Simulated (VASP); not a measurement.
# TePt2 (P6_3/mmc) in VASP: relaxation of cell and atoms with PBE

Aim: the relaxation of cell and atoms of TePt2 with PBE.

Everything below comes from runs of VASP 6.6.1. Logs are shortened: lines on timing, memory, paths and dates and some standing lists are left out, and cuts for length are marked.

### 1 The cell of the first run

Symmetry: P6_3/mmc, No. 194, hexagonal system. The conventional cell has a = 4.500 Å, b = 4.500 Å, c = 7.250 Å, α = 90.00°, β = 90.00°, γ = 120.00°. Te (site symmetry -6m2) has 9 Pt at 2.60 to 3.17 Å within 3.4 Å. Pt (site symmetry -6m2) has 3 Te at 2.60 Å and 6 Pt at 3.17 Å within 3.4 Å. Within 4.2 Å of Pt (site symmetry -3m) lie 6 Te at 3.17 Å and 8 Pt at 3.17 to 3.62 Å.

### 2 Relaxation of cell and atoms, PBE

The input, INCAR:

```
SYSTEM = TePt2
  PREC = Accurate
  ENCUT = 500
  EDIFF = 1E-7
  ISMEAR = 0
  SIGMA = 0.2
  LREAL = .FALSE.
  LASPH = .TRUE.
  NELM = 120
  ALGO = Normal
  ISIF = 3
  LWAVE = .FALSE.
  LCHARG = .FALSE.
  GGA = PE
  IBRION = 2
  NSW = 36
  EDIFFG = -0.08
  GGA_COMPAT = .FALSE.
  NELMIN = 4
```

The input, KPOINTS:

```
Automatic mesh
0
G
  4 4 3
  0 0 0
```

The input, POSCAR:

```
TePt2
1.0
    4.5000000000      0.0000000000      0.0000000000
   -2.2500000000      3.8971143200      0.0000000000
    0.0000000000      0.0000000000      7.2500000000
Te Pt
2 4
Direct
    0.6666666700      0.3333333300      0.7500000000
    0.3333333300      0.6666666700      0.2500000000
    0.3333333300      0.6666666700      0.7500000000
    0.0000000000      0.0000000000      0.5000000000
    0.6666666700      0.3333333300      0.2500000000
    0.0000000000      0.0000000000      0.0000000000
```

Potentials or basis: VASP PAW PBE potentials, release 64 (Te, Pt).

Command:

```console
$ cat potpaw_PBE.64/Te/POTCAR potpaw_PBE.64/Pt/POTCAR > POTCAR
$ mpirun -np 1 vasp_std > vasp.out
```

OUTCAR:

```text
SYSTEM = TePt2
   PREC = Accurate
   ENCUT = 500
   EDIFF = 1E-7
   ISMEAR = 0
   LREAL = .FALSE.
   LASPH = .TRUE.
   NELM = 120
   ISIF = 3
   GGA = PE
   IBRION = 2
   NSW = 36
   EDIFFG = -0.08
   NELMIN = 4

 ion  position               nearest neighbor table
   1  0.667  0.333  0.750-   3 2.60   3 2.60   3 2.60   6 3.17   4 3.17   4 3.17   6 3.17   4 3.17
                             6 3.17
   2  0.333  0.667  0.250-   5 2.60   5 2.60   5 2.60   6 3.17   4 3.17   6 3.17   4 3.17   6 3.17
                             4 3.17
   3  0.333  0.667  0.750-   1 2.60   1 2.60   1 2.60   6 3.17   4 3.17   6 3.17   4 3.17   6 3.17
                             4 3.17
   4  0.000  0.000  0.500-   1 3.17   2 3.17   3 3.17   5 3.17   1 3.17   5 3.17   2 3.17   3 3.17
                             1 3.17   5 3.17   2 3.17   3 3.17
   5  0.667  0.333  0.250-   2 2.60   2 2.60   2 2.60   6 3.17   4 3.17   4 3.17   6 3.17   4 3.17
                             6 3.17
   6  0.000  0.000  0.000-   1 3.17   2 3.17   3 3.17   5 3.17   1 3.17   5 3.17   2 3.17   3 3.17
                             1 3.17   5 3.17   2 3.17   3 3.17

  LATTYP: Found a hexagonal cell.
 ALAT       =     4.5000000000
 C/A-ratio  =     1.6111111111

  Lattice vectors:

 A1 = (   4.5000000000,   0.0000000000,   0.0000000000)
 A2 = (  -2.2500000000,   3.8971143200,   0.0000000000)
 A3 = (   0.0000000000,   0.0000000000,   7.2500000000)

Analysis of symmetry for initial positions (statically):
=====================================================================
 Subroutine PRICEL returns:
 Original cell was already a primitive cell.

 Routine SETGRP: Setting up the symmetry group for a
 hexagonal supercell.

 Subroutine GETGRP returns: Found 24 space group operations
 (whereof 12 operations were pure point group operations)
 out of a pool of 24 trial point group operations.

The static configuration has the point symmetry D_3d.
 The point group associated with its full space group is D_6h.

Analysis of symmetry for dynamics (positions and initial velocities):
=====================================================================
 Subroutine PRICEL returns:
 Original cell was already a primitive cell.

 Routine SETGRP: Setting up the symmetry group for a
 hexagonal supercell.

 Subroutine GETGRP returns: Found 24 space group operations
 (whereof 12 operations were pure point group operations)
 out of a pool of 24 trial point group operations.

The dynamic configuration has the point symmetry D_3d.
 The point group associated with its full space group is D_6h.

 Subroutine INISYM returns: Found 24 space group operations
 (whereof 12 operations are pure point group operations),
 and found     1 'primitive' translations

----------------------------------------------------------------------------------------

                                     Primitive cell

  volume of cell :     127.1434

  direct lattice vectors                    reciprocal lattice vectors
     4.500000000  0.000000000  0.000000000     0.222222222  0.128300060  0.000000000
    -2.250000000  3.897114320  0.000000000     0.000000000  0.256600119  0.000000000
     0.000000000  0.000000000  7.250000000     0.000000000  0.000000000  0.137931034

  length of vectors
     4.500000000  4.500000003  7.250000000     0.256600120  0.256600119  0.137931034

  position of ions in fractional coordinates (direct lattice)
     0.666666670  0.333333330  0.750000000
     0.333333330  0.666666670  0.250000000
     0.333333330  0.666666670  0.750000000
     0.000000000  0.000000000  0.500000000
     0.666666670  0.333333330  0.250000000
     0.000000000  0.000000000  0.000000000

  ion indices of the primitive-cell ions
   primitive index   ion index
                 1           1
                 2           2
                 3           3
                 4           4
                 5           5
                 6           6

----------------------------------------------------------------------------------------

 KPOINTS: Automatic mesh

Automatic generation of k-mesh.
 Grid dimensions read from file:
 generate k-points for:    4    4    3

 Generating k-lattice:

  Cartesian coordinates                     Fractional coordinates (reciprocal lattice)
     0.055555556  0.032075015  0.000000000     0.250000000  0.000000000  0.000000000
     0.000000000  0.064150030  0.000000000     0.000000000  0.250000000  0.000000000
     0.000000000  0.000000000  0.045977011     0.000000000  0.000000000  0.333333333

  Length of vectors
     0.064150030  0.064150030  0.045977011

  Shift w.r.t. Gamma in fractional coordinates (k-lattice)
     0.000000000  0.000000000  0.000000000

 Subroutine IBZKPT returns following result:
 ===========================================

 Found      8 irreducible k-points:

 Following reciprocal coordinates:
            Coordinates               Weight
  0.000000  0.000000  0.000000      1.000000
  0.250000  0.000000  0.000000      6.000000
  0.500000  0.000000  0.000000      3.000000
  0.250000  0.250000  0.000000      6.000000
  0.000000  0.000000  0.333333      2.000000
  0.250000  0.000000  0.333333     12.000000
  0.500000  0.000000  0.333333      6.000000
  0.250000  0.250000  0.333333     12.000000
   k-points           NKPTS =      8   k-points in BZ     NKDIM =      8   number of bands    NBANDS=     31
   number of dos      NEDOS =    301   number of ions     NIONS =      6
   total plane-waves  NPLWV =  69984
   dimension x,y,z NGX =    36 NGY =   36 NGZ =   54
   dimension x,y,z NGXF=    72 NGYF=   72 NGZF=  108
   ions per type =               2   4
   NGX,Y,Z   is equivalent  to a cutoff of  13.30, 13.30, 12.38 a.u.
   NGXF,Y,Z  is equivalent  to a cutoff of  26.60, 26.60, 24.76 a.u.
 SYSTEM =  TePt2
   PREC   = accura    normal or accurate (medium, high low for compatibility)
   ISTART =      0    job   : 0-new  1-cont  2-samecut
   ICHARG =      2    charge: 1-file 2-atom 10-const
   ISPIN  =      1    spin polarized calculation?
   LNONCOLLINEAR =      F non collinear calculations
   LSORBIT =      F    spin-orbit coupling
   LASPH  =      T    aspherical Exc in radial PAW
   ENCUT  =  500.0 eV  36.75 Ry    6.06 a.u.   8.20  8.20 13.22*2*pi/ulx,y,z
   NELM   =    120;   NELMIN=  4; NELMDL= -5     # of ELM steps
   EDIFF  = 0.1E-06   stopping-criterion for ELM
   LREAL  =      F    real-space projection
   EDIFFG = -.8E-01   stopping-criterion for IOM
   NSW    =     36    number of steps for IOM
   IBRION =      2    ionic relax: 0-MD 1-quasi-New 2-CG
   NFREE  =      1    steps in history (QN), initial steepest desc. (CG)
   ISIF   =      3    stress and relaxation
   ISYM   =      2    0-nonsym 1-usesym 2-fastsym
   POTIM  = 0.5000    time-step for ionic-motion
   TEBEG  =    0.0;   TEEND  =   0.0 temperature during run
   PSTRESS=    0.0 pullay stress
   NELECT =      52.0000    total number of electrons
   NUPDOWN=      -1.0000    fix difference up-down
   EMIN   =  10.00;   EMAX   =-10.00  energy-range for DOS
   EFERMI =   0.00;   METHOD = LEGACY
   ISMEAR =     0;   SIGMA  =   0.20  broadening in eV -4-tet -1-fermi 0-gaus
   EFERMI_NEDOS =   21; number of points for ismear=-14 and -15
   IALGO  =     38    algorithm
   IMIX   =      4    mixing-type and parameters
     AMIX     =   0.40;   BMIX     =  1.00
     AMIX_MAG =   1.60;   BMIX_MAG =  1.00
  volume/ion in A,a.u.               =      21.19       143.00
  Fermi-wavevector in a.u.,A,eV,Ry     =   1.215192  2.296379 20.091592  1.476690
  Thomas-Fermi vector in A             =   2.350587
   LORBIT       =      0    0 simple, 1 ext, 2 COOP (PROOUT), +10 PAW based schemes
   GGA     = PE    functional components
   LHFCALC =     F    Hartree Fock is set to
   AEXX    =    0.0000 exact exchange contribution
   IVDW    =     0    specifies the selected vdW correction
   LEPSILON=     F    determine dielectric tensor
   LRPA    =     F    only Hartree local field effects (RPA)
 conjugate gradient relaxation of ions
 non-spin polarized calculation
 Gauss-broadening in eV      SIGMA  =   0.20
  energy-cutoff  :      500.00
  volume of cell :      127.14
 maximum number of plane-waves:      3261
 NGX is ok and might be reduce to    36

--------------------------------------- Ionic step        1  -------------------------------------------

 number of electron      52.0000003 magnetization

 Free energy of the ion-electron system (eV)
  ---------------------------------------------------
  ext. energy  EPLUGINS =         0.00000000
  ---------------------------------------------------
  free energy    TOTEN  =       -28.92653733 eV

  energy without entropy =      -28.83619696  energy(sigma->0) =      -28.88136714

------------------------ aborting loop because EDIFF is reached ----------------------------------------

  FORCE on cell =-STRESS in cart. coord.  units (eV):
  Direction    XX          YY          ZZ          XY          YZ          ZX
  --------------------------------------------------------------------------------------
  -------------------------------------------------------------------------------------
  Total       -4.4538201     -4.4538201     -8.6172531      0.0000000      0.0000000      0.0000000
  in kB      -56.1241259    -56.1241260   -108.5889828      0.0000000      0.0000000      0.0000000
  external PRESSURE =     -73.6124116 kB  Pullay stress =       0.0000000 kB
[... 67 lines left out ...]
--------------------------------------- Ionic step        3  -------------------------------------------

 number of electron      51.9999990 magnetization

 E-fermi :   9.7644     XC(G=0): -11.8640

 val. band max:        9.5637733720   @ k =   0.0000   0.0000   0.0000
 cond. band min:       9.7859500296   @ k =   0.2500   0.0000   0.0000
 fundamental gap:      0.2221766576
 Fermi energy:         9.7643720030

 k-point     1 :       0.0000    0.0000    0.0000
  band No.  band energies     occupation
      1      -4.1265      2.00000
      2      -3.1882      2.00000
      3       3.0447      2.00000
      4       3.1279      2.00000
      5       3.1279      2.00000
      6       3.7844      2.00000
[... 294 lines left out ...]
  FREE ENERGIE OF THE ION-ELECTRON SYSTEM (eV)
  ---------------------------------------------------
  free  energy   TOTEN  =       -29.2161037311 eV

  energy  without entropy=      -29.1367660446  energy(sigma->0) =      -29.17643489

[... ionic steps 4 to 8 ...]

--------------------------------------- Ionic step        9  -------------------------------------------

 number of electron      52.0000009 magnetization

------------------------ aborting loop because EDIFF is reached ----------------------------------------
[... 75 lines left out ...]
--------------------------------------- Ionic step       11  -------------------------------------------

 number of electron      52.0000009 magnetization

 Free energy of the ion-electron system (eV)
  ---------------------------------------------------
  ext. energy  EPLUGINS =         0.00000000
  ---------------------------------------------------
  free energy    TOTEN  =       -30.09701505 eV

  energy without entropy =      -30.04324744  energy(sigma->0) =      -30.07013124

 E-fermi :  10.5776     XC(G=0): -12.2070

 val. band max:       10.5134984196   @ k =   0.2500   0.0000   0.0000
 cond. band min:      10.7175598172   @ k =   0.2500   0.0000   0.3333
 fundamental gap:      0.2040613976
 Fermi energy:        10.5775682742

 k-point     1 :       0.0000    0.0000    0.0000
  band No.  band energies     occupation
      1      -3.4119      2.00000
      2      -1.6141      2.00000
      3       3.9587      2.00000
      4       4.1075      2.00000
      5       4.1075      2.00000
      6       5.2659      2.00000
[... 294 lines left out ...]
  FREE ENERGIE OF THE ION-ELECTRON SYSTEM (eV)
  ---------------------------------------------------
  free  energy   TOTEN  =       -30.0970150495 eV

  energy  without entropy=      -30.0432474404  energy(sigma->0) =      -30.07013124

 reached required accuracy - stopping structural energy minimisation
```

Wall time 7.1 min (1 thread of Intel Xeon 8481C, shared host); peak memory 0.27 GiB.

What came out:

* Free energy: -30.0970 eV
* Relaxed volume: 18.48 Å³/atom
* Relaxed cell: a = 4.747 Å, b = 4.747 Å, c = 5.683 Å, α = 90.00°, β = 90.00°, γ = 120.00°
* Space group after relaxing (to 0.1 Å): P6_3/mmc (No. 194)
* Energy gained by relaxing: 195.1 meV/atom
* Ionic steps: 11
* Pressure after relaxing: 0.4 GPa
* Band gap on the k mesh: zero (bands 26 and 27 overlap by 1.57 eV)

Stress tensor (GPa, compression positive):
```
0.39 0.00 0.00
0.00 0.39 0.00
0.00 0.00 0.53
```

The path:
| step | energy change (eV) | largest force (eV/Å) | pressure (GPa) | volume (Å³) |
| --- | --- | --- | --- | --- |
| 1 | 0.0000 | 0.0000 | -7.36 | 127.14 |
| 2 | -0.1205 | 0.0000 | 11.22 | 110.01 |
| 3 | -0.2896 | 0.0000 | 1.75 | 116.85 |
| 4 | -0.6070 | 0.0000 | 2.16 | 113.59 |
| 5 | -0.6184 | 0.0000 | 18.11 | 101.76 |
| 6 | -0.8468 | 0.0000 | 3.90 | 110.25 |
| 7 | -0.9870 | 0.0000 | 8.43 | 106.21 |
| 8 | -1.1657 | 0.0000 | 1.54 | 110.14 |
| 9 | -1.1671 | 0.0000 | 0.91 | 110.59 |
| 10 | -1.1671 | 0.0000 | 1.03 | 110.50 |
| 11 | -1.1705 | 0.0000 | 0.43 | 110.90 |

Final structure:
```yaml
crystal:
  lattice:
    - [4.74673, 0.00000, 0.00000]
    - [-2.37336, 4.11079, 0.00000]
    - [0.00000, 0.00000, 5.68320]
  atoms:
    - { symbol: Te, position: [0.66667, 0.33333, 0.75000] }
    - { symbol: Te, position: [0.33333, 0.66667, 0.25000] }
    - { symbol: Pt, position: [0.33333, 0.66667, 0.75000] }
    - { symbol: Pt, position: [0.00000, 0.00000, 0.50000] }
    - { symbol: Pt, position: [0.66667, 0.33333, 0.25000] }
    - { symbol: Pt, position: [0.00000, 0.00000, 0.00000] }
```

Levels at points of the mesh, in eV from the Fermi level:
```tsv
k point	band 24	band 25	band 26	band 27	band 28	band 29
(0.00, 0.00, 0.00)	-0.71	-0.71	0.32	0.85	0.85	1.63
(0.50, 0.00, 0.00)	-1.09	-0.75	-0.57	0.21	0.98	1.45
```

Caveat: the k points lie up to 0.38 Å⁻¹ apart in the final cell, too coarse for converged energies and pressures of a metal; a cell axis changed by over 15 % at a fixed basis, so the end point is rough; spin-orbit coupling is left out, which moves the levels of the heavy elements.

The gap in the log of VASP goes by the Fermi energy; the results here count the filled bands.